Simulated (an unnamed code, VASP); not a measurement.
**BeH2 in VASP and in the unnamed code**

```
Be H
1.0
     2.47843   -2.13885    0.00000
     2.47843    2.13885    0.00000
    -2.09278    0.00000    3.75449
Be H
2 4
Direct
  0.00000 0.50000 0.50000
  0.50000 0.00000 0.00000
  0.58003 0.81072 0.33356
  0.18928 0.41997 0.16644
  0.81072 0.58003 0.83356
  0.41997 0.18928 0.66644
```

Change from the starting cell: species swapped into the NiP2 type (C2/c, No. 15).

Alike in both runs: task relaxation of cell and atoms; functional PBE; k mesh 4 × 4 × 3; occupations gaussian, width 0.15 eV; no spin polarisation.

|  | VASP | unnamed code |
| --- | --- | --- |
| version | VASP 6.6.1 | unnamed code |
| potentials or method | VASP PAW PBE potentials, release 64 (Be, H), cutoff 600 eV | scalar-relativistic, plane waves, PAW |
| valence electrons in the cell | 8 | 8 |

```tsv
	VASP	unnamed code	unnamed code less VASP
gap on the k mesh at the Fermi level, each at its own relaxed structure (eV)	none	none	-
relaxed volume (Å³/atom)	6.28	6.49	+0.202
relaxed cell length with the largest relative difference (Å)	3.071	3.139	+0.0684
```

A gap of «none» marks a metal or a gap that the smearing closes.

The k mesh is coarse, so the values compare programs but aren't converged.

Time and hardware:

- unnamed code: 7 s of wall time on 1 thread of an Intel Xeon 6975P-C (Granite Rapids), started by `dft run input.yaml --threads 1 --pin off --max-ram 2560MiB --backend cpu --events-out ev --progress --plain --runs-dir out`.

Each run was timed once on a host shared with other jobs, which can slow it. The unnamed code's time covers its whole relaxation, of 16 steps. The unnamed code was a development build. These times show the scale of the cost.
